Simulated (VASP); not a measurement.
# Ni (Pm-3m) in VASP: notebook

Runs on Ni. Level: PBEsol. Tasks: single point, relaxation of cell and atoms.

Program: VASP 6.6.1. These are calculated values, not measurements. Logs are shortened: lines on timing, memory, paths and dates and some standing lists are left out, and cuts for length are marked.

## 1. The cell of the first run

It takes space group Pm-3m (No. 221, cubic). Conventional cell: a = 2.191 Å, b = 2.191 Å, c = 2.191 Å, α = 90.00°, β = 90.00°, γ = 90.00°. Ni (site symmetry m-3m) has 6 Ni at 2.19 Å within 2.9 Å.

## 2. Single point, PBEsol (volume scaled by 0.88)

The input, INCAR:

```
ALGO = Normal ; EDIFF = 1E-6
ENCUT = 520 ; GGA = PS
ISIF = 2 ; ISMEAR = -1
LASPH = T ; LCHARG = T
LELF = T ; LREAL = F
LVHAR = T ; LWAVE = F
NBANDS = 11 ; NELM = 80
PREC = Accurate ; SIGMA = 0.1
```

The input, KPOINTS:

```
k-points
0
Gamma
  15 15 15
```

The input, POSCAR:

```
Ni
1.0
    2.1914688564      0.0000000000      0.0000000000
    0.0000000000      2.1914688564      0.0000000000
    0.0000000000      0.0000000000      2.1914688564
Ni
1
Direct
    0.0000000000      0.0000000000      0.0000000000
```

Potentials or basis: VASP PAW PBE potentials, release 64 (Ni).

The run is started by

```console
$ cat potpaw_PBE.64/Ni/POTCAR > POTCAR
$ mpirun -np 1 vasp_std > vasp.out
```

OUTCAR:

```text
EDIFF = 1E-6
   ENCUT = 520
   GGA = PS
   ISIF = 2
   ISMEAR = -1
   LASPH = T
   LREAL = F
   NELM = 80
   PREC = Accurate

 ion  position               nearest neighbor table
   1  0.000  0.000  0.000-

  LATTYP: Found a simple cubic cell.
 ALAT       =     2.1914688564

  Lattice vectors:

 A1 = (   2.1914688564,   0.0000000000,   0.0000000000)
 A2 = (   0.0000000000,   2.1914688564,   0.0000000000)
 A3 = (   0.0000000000,   0.0000000000,   2.1914688564)

Analysis of symmetry for initial positions (statically):
=====================================================================
 Subroutine PRICEL returns:
 Original cell was already a primitive cell.

 Routine SETGRP: Setting up the symmetry group for a
 simple cubic supercell.

 Subroutine GETGRP returns: Found 48 space group operations
 (whereof 48 operations were pure point group operations)
 out of a pool of 48 trial point group operations.

The static configuration has the point symmetry O_h .

Analysis of symmetry for dynamics (positions and initial velocities):
=====================================================================
 Subroutine PRICEL returns:
 Original cell was already a primitive cell.

 Routine SETGRP: Setting up the symmetry group for a
 simple cubic supercell.

 Subroutine GETGRP returns: Found 48 space group operations
 (whereof 48 operations were pure point group operations)
 out of a pool of 48 trial point group operations.

The dynamic configuration has the point symmetry O_h .

 Subroutine INISYM returns: Found 48 space group operations
 (whereof 48 operations are pure point group operations),
 and found     1 'primitive' translations

----------------------------------------------------------------------------------------

                                     Primitive cell

  volume of cell :      10.5246

  direct lattice vectors                    reciprocal lattice vectors
     2.191468856  0.000000000  0.000000000     0.456314949  0.000000000  0.000000000
     0.000000000  2.191468856  0.000000000     0.000000000  0.456314949  0.000000000
     0.000000000  0.000000000  2.191468856     0.000000000  0.000000000  0.456314949

  length of vectors
     2.191468856  2.191468856  2.191468856     0.456314949  0.456314949  0.456314949
[... 79 lines left out ...]
   EDIFF  = 0.1E-05   stopping-criterion for ELM
   LREAL  =      F    real-space projection
   EDIFFG = 0.1E-04   stopping-criterion for IOM
   NSW    =      0    number of steps for IOM
   IBRION =     -1    ionic relax: 0-MD 1-quasi-New 2-CG
   NFREE  =      0    steps in history (QN), initial steepest desc. (CG)
   ISIF   =      2    stress and relaxation
   ISYM   =      2    0-nonsym 1-usesym 2-fastsym
   POTIM  = 0.5000    time-step for ionic-motion
   TEBEG  =    0.0;   TEEND  =   0.0 temperature during run
   PSTRESS=    0.0 pullay stress
   NELECT =      10.0000    total number of electrons
   NUPDOWN=      -1.0000    fix difference up-down
   EMIN   =  10.00;   EMAX   =-10.00  energy-range for DOS
   EFERMI =   0.00;   METHOD = LEGACY
   ISMEAR =    -1;   SIGMA  =   0.10  broadening in eV -4-tet -1-fermi 0-gaus
   EFERMI_NEDOS =   21; number of points for ismear=-14 and -15
   IALGO  =     38    algorithm
   IMIX   =      4    mixing-type and parameters
     AMIX     =   0.40;   BMIX     =  1.00
     AMIX_MAG =   1.60;   BMIX_MAG =  1.00
  volume/ion in A,a.u.               =      10.52        71.02
  Fermi-wavevector in a.u.,A,eV,Ry     =   1.609433  3.041387 35.242819  2.590274
  Thomas-Fermi vector in A             =   2.705144
   LORBIT       =      0    0 simple, 1 ext, 2 COOP (PROOUT), +10 PAW based schemes
   GGA     = PS    functional components
   LHFCALC =     F    Hartree Fock is set to
   AEXX    =    0.0000 exact exchange contribution
   IVDW    =     0    specifies the selected vdW correction
   LEPSILON=     F    determine dielectric tensor
   LRPA    =     F    only Hartree local field effects (RPA)
 non-spin polarized calculation
  energy-cutoff  :      520.00
  volume of cell :       10.52
 maximum number of plane-waves:       292
   NGX =  9   NGY =  9   NGZ =  9

 number of electron      10.0000028 magnetization

 Free energy of the ion-electron system (eV)
  ---------------------------------------------------
  ext. energy  EPLUGINS =         0.00000000
  ---------------------------------------------------
  free energy    TOTEN  =        -5.28739789 eV

  energy without entropy =       -5.22457725  energy(sigma->0) =       -5.25598757

 E-fermi :   9.6907     XC(G=0): -13.5351

 val. band max:        9.6826046816   @ k =   0.1333   0.0667   0.0667
 cond. band min:       9.6938756410   @ k =   0.3333   0.2667   0.0667
 fundamental gap:      0.0112709594
 Fermi energy:         9.6907015601

 k-point     1 :       0.0000    0.0000    0.0000
  band No.  band energies     occupation
      1       0.5049      2.00000
      2       5.4489      2.00000
      3       5.4489      2.00000
      4       9.7903      0.53954
      5       9.7903      0.53953
      6       9.7903      0.53953
      7      31.3919      0.00000
      8      31.3919      0.00000
      9      31.3919      0.00000
     10      35.6988      0.00000
     11      35.6988      0.00000
[... 309 lines left out ...]
 k-point    24 :       0.3333    0.2000    0.0000
  band No.  band energies     occupation
      1       4.5535      2.00000
      2       6.2296      2.00000
      3       7.1906      2.00000
      4       8.8043      1.99972
      5       9.0574      1.99645
      6       9.4245      1.86952
      7      18.9089      0.00000
      8      27.1475      0.00000
      9      36.6408      0.00000
     10      37.6992      0.00000
     11      38.3122      0.00000

 [... further k-points ...]

------------------------ aborting loop because EDIFF is reached ----------------------------------------

  FORCE on cell =-STRESS in cart. coord.  units (eV):
  Direction    XX          YY          ZZ          XY          YZ          ZX
  --------------------------------------------------------------------------------------
  -------------------------------------------------------------------------------------
  Total        1.9008834      1.9008834      1.9008834     -0.0000000     -0.0000000      0.0000000
  in kB      289.3744257    289.3744257    289.3744257     -0.0000000     -0.0000000      0.0000000
  external PRESSURE =     289.3744257 kB  Pullay stress =       0.0000000 kB

 VOLUME and BASIS-vectors are now :
 -----------------------------------------------------------------------------
  energy-cutoff  :      520.00
  volume of cell :       10.52
      direct lattice vectors                 reciprocal lattice vectors
     2.191468856  0.000000000  0.000000000     0.456314949  0.000000000  0.000000000
     0.000000000  2.191468856  0.000000000     0.000000000  0.456314949  0.000000000
     0.000000000  0.000000000  2.191468856     0.000000000  0.000000000  0.456314949

 POSITION                                       TOTAL-FORCE (eV/Angst)
 -----------------------------------------------------------------------------------
      0.00000      0.00000      0.00000         0.000000      0.000000      0.000000
 -----------------------------------------------------------------------------------
    total drift:                               -0.000000      0.000000      0.000000

  FREE ENERGIE OF THE ION-ELECTRON SYSTEM (eV)
  ---------------------------------------------------
  free  energy   TOTEN  =        -5.2873978850 eV

  energy  without entropy=       -5.2245772542  energy(sigma->0) =       -5.25598757
```

OSZICAR:

```text
N       E                     dE             d eps       ncg     rms          rms(c)
DAV:   1     0.294557106669E+02    0.29456E+02   -0.49669E+03  2723   0.127E+03
DAV:   2    -0.521872722894E+01   -0.34674E+02   -0.32850E+02  2715   0.173E+02
DAV:   3    -0.618214127141E+01   -0.96341E+00   -0.95848E+00  2996   0.329E+01
DAV:   4    -0.619060770928E+01   -0.84664E-02   -0.84646E-02  2953   0.280E+00
DAV:   5    -0.619078035481E+01   -0.17265E-03   -0.17264E-03  2959   0.370E-01    0.102E+01
DAV:   6    -0.555361283694E+01    0.63717E+00   -0.10834E+01  3072   0.489E+01    0.517E+00
DAV:   7    -0.530712937558E+01    0.24648E+00   -0.17640E+00  3051   0.189E+01    0.216E+00
DAV:   8    -0.528863906341E+01    0.18490E-01   -0.20858E-02  3669   0.126E+00    0.511E-01
DAV:   9    -0.528737961136E+01    0.12595E-02   -0.16341E-03  3868   0.283E-01    0.516E-02
DAV:  10    -0.528739853103E+01   -0.18920E-04   -0.21531E-05  2822   0.592E-02    0.126E-02
DAV:  11    -0.528739788502E+01    0.64601E-06   -0.22529E-07  1863   0.413E-03
   1 F= -.52873979E+01 E0= -.52559876E+01  d E =-.628206E-01
```

stdout:

```text
POSCAR found type information on POSCAR Ni
 POSCAR found :  1 types and       1 ions
 scaLAPACK will be used
 -----------------------------------------------------------------------------
|                                                                             |
|                                                                             |
|     You enforced a specific xc type in the INCAR file but a different       |
|     I HOPE YOU KNOW WHAT YOU ARE DOING!                                     |
|                                                                             |
 -----------------------------------------------------------------------------

 LDA part: xc-table for (Slater+PW92), standard interpolation
 POSCAR, INCAR and KPOINTS ok, starting setup
 FFT: planning ... GRIDC
 FFT: planning ... GRID_SOFT
 FFT: planning ... GRID
 WAVECAR not read
 entering main loop
```

Wall time 4.7 s (1 thread of Intel Xeon 6975P-C, shared host); peak memory 0.12 GiB.

Results:

| Item | Value |
| --- | --- |
| Free energy | -5.2874 eV |
| Pressure | 28.9 GPa |
| Band gap on the k mesh | zero (band 5 reaches 10.67 eV, above the bottom of band 6 at 9.17 eV) |

Caveat: the cell differs from its parent crystal (volume scaled by 0.88); the PAW data sets were made with another functional, which shifts forces and pressure a little; the run has no spin polarisation.

## 3. Single point, PBEsol

This run uses another cell than the first one, of 11.96 Å³/atom, 1.136 times its volume.

The input, INCAR:

```
SYSTEM = Ni
PREC = Accurate ; ENCUT = 520
EDIFF = 1E-6 ; ISMEAR = -1
SIGMA = 0.1 ; LREAL = .FALSE.
LASPH = .TRUE. ; NELM = 80
ALGO = Normal ; ISIF = 2
LWAVE = .FALSE. ; LCHARG = .FALSE.
GGA = PS ; NBANDS = 11
```

The input, KPOINTS:

```
regular mesh
0
G
  14 14 14
  0 0 0
```

The input, POSCAR:

```
Ni
1.0
    2.2868679032      0.0000000000      0.0000000000
    0.0000000000      2.2868679032      0.0000000000
    0.0000000000      0.0000000000      2.2868679032
Ni
1
Direct
    0.0000000000      0.0000000000      0.0000000000
```

Potentials or basis: VASP PAW PBE potentials, release 64 (Ni).

The run is started by

```console
$ cat potpaw_PBE.64/Ni/POTCAR > POTCAR
$ mpirun -np 1 vasp_std > vasp.out
```

Run time: 7.6 s. Hardware: 1 thread of Intel Xeon 6975P-C, shared host; peak memory 0.13 GiB.

The run converged. Its results:

```
Free energy            : -5.3989 eV
Pressure               : 0.0 GPa
Band gap on the k mesh : zero (band 5 reaches 8.75 eV, above the bottom of band 6 at 7.39 eV)
```

Levels at points of the mesh, in eV from the Fermi level:
```tsv
k point	band 2	band 3	band 4	band 5	band 6	band 7	band 8	band 9
(0.00, 0.00, 0.00)	-3.55	-3.55	0.07	0.07	0.07	20.10	20.10	20.10
(0.50, 0.00, 0.00)	-3.08	-1.16	-1.07	-1.07	0.17	4.09	25.01	27.45
(0.50, 0.50, 0.00)	-2.71	-0.84	-0.84	0.81	5.36	5.36	11.73	12.05
(0.50, 0.50, 0.50)	-3.16	-3.16	0.87	0.87	12.28	12.28	12.28	14.02
```

Caveat: the PAW data sets were made with another functional, which shifts forces and pressure a little; the run has no spin polarisation. Spin polarisation is off, so any magnetic state and its effect on volume and gap are missing.

[end of part 1 of 2]
